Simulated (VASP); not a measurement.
A run of VASP 6.6.1:

The input INCAR:

```
ALGO = Normal
EDIFF = 1E-6
ENCUT = 500
GGA_COMPAT = F
ISIF = 2
ISMEAR = -1
LASPH = T
LCHARG = F
LREAL = F
LWAVE = F
NBANDS = 33
NELM = 120
PREC = Accurate
SIGMA = 0.1
```

The input KPOINTS:

```
k-points
0
Gamma
  5 4 9
```

Contents of POSCAR:

```
Sb2Ru
1.0
    6.1060505094      0.0000000000      0.0000000000
    0.0000000000      6.8477354765      0.0000000000
    0.0000000000      0.0000000000      3.2616081207
Sb Ru
4 2
Direct
    0.1812000000      0.3590000000      0.0000000000
    0.8188000000      0.6410000000      0.0000000000
    0.6812000000      0.1410000000      0.5000000000
    0.3188000000      0.8590000000      0.5000000000
    0.0000000000      0.0000000000      0.0000000000
    0.5000000000      0.5000000000      0.5000000000
```

Potentials or basis: VASP PAW LDA potentials, release 64 (Sb, Ru_pv).

Command:

```sh
$ cat potpaw_LDA.64/Sb/POTCAR potpaw_LDA.64/Ru_pv/POTCAR > POTCAR
$ mpirun -np 1 vasp_std > vasp.out
```

Hardware: 1 thread of Intel Xeon 8481C, on a shared host.

Task: Estimate the wall time of this run.

Result: Run time: 2 min on 1 thread of Intel Xeon 8481C, on a shared host, peak memory 0.29 GiB. Counts: scf iterations 13, k points 45.
